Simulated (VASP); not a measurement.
Set up this calculation in VASP 6.6.1, as the native input.

| Quantity | Value |
| --- | --- |
| Task | single point |
| Functional | PBE |
| Potentials or basis | VASP PAW PBE potentials, release 64 (Si, Mo_sv) |
| Cutoff | 500 eV |
| k mesh | 6 × 6 × 6 |
| Occupations | gaussian, width 0.1 eV |
| Spin | no spin polarisation |
| Dipole correction | no |
| Further INCAR settings | ALGO = Normal; EDIFF = 1e-06; NBANDS = 23 |

The structure of Si4Mo lies in POSCAR:

```
Si4Mo
1.0
   -2.3210067513      2.8872419553      3.0927540849
    2.3210067513     -2.8872419553      3.0927540849
    2.3210067513      2.8872419553     -3.0927540849
Si Mo
4 1
Direct
    0.0175097230      0.3128646390      0.7046450839
    0.9824902770      0.6871353610      0.2953549161
    0.3917804449      0.6871353610      0.7046450839
    0.6082195551      0.3128646390      0.2953549161
    0.0000000000      0.0000000000      0.0000000000
```

The cell was generated, and may not be a known phase.

The input as run:

INCAR

```
SYSTEM = Si4Mo
ALGO = Normal
EDIFF = 1E-6
ENCUT = 500
GGA = PE
GGA_COMPAT = .FALSE.
ISIF = 2
ISMEAR = 0
LASPH = .TRUE.
LCHARG = .FALSE.
LREAL = .FALSE.
LWAVE = .FALSE.
NBANDS = 23
NELM = 120
PREC = Accurate
SIGMA = 0.1
```

KPOINTS

```
k-points
0
G
  6 6 6
  0 0 0
```

Potentials or basis: VASP PAW PBE potentials, release 64 (Si, Mo_sv).

Command:

```console
$ cat potpaw_PBE.64/Si/POTCAR potpaw_PBE.64/Mo_sv/POTCAR > POTCAR
$ mpirun -np 1 vasp_std > vasp.out
```

It gave:

```
Pressure               : 0.7 GPa
Largest force          : 0.058 eV/Å
Band gap on the k mesh : zero (bands 15 and 16 overlap by 1.31 eV)
```

It took 71 s on 1 thread of Intel(R) Xeon(R) Processor (Emerald Rapids), on a shared host, peak memory 0.24 GiB.
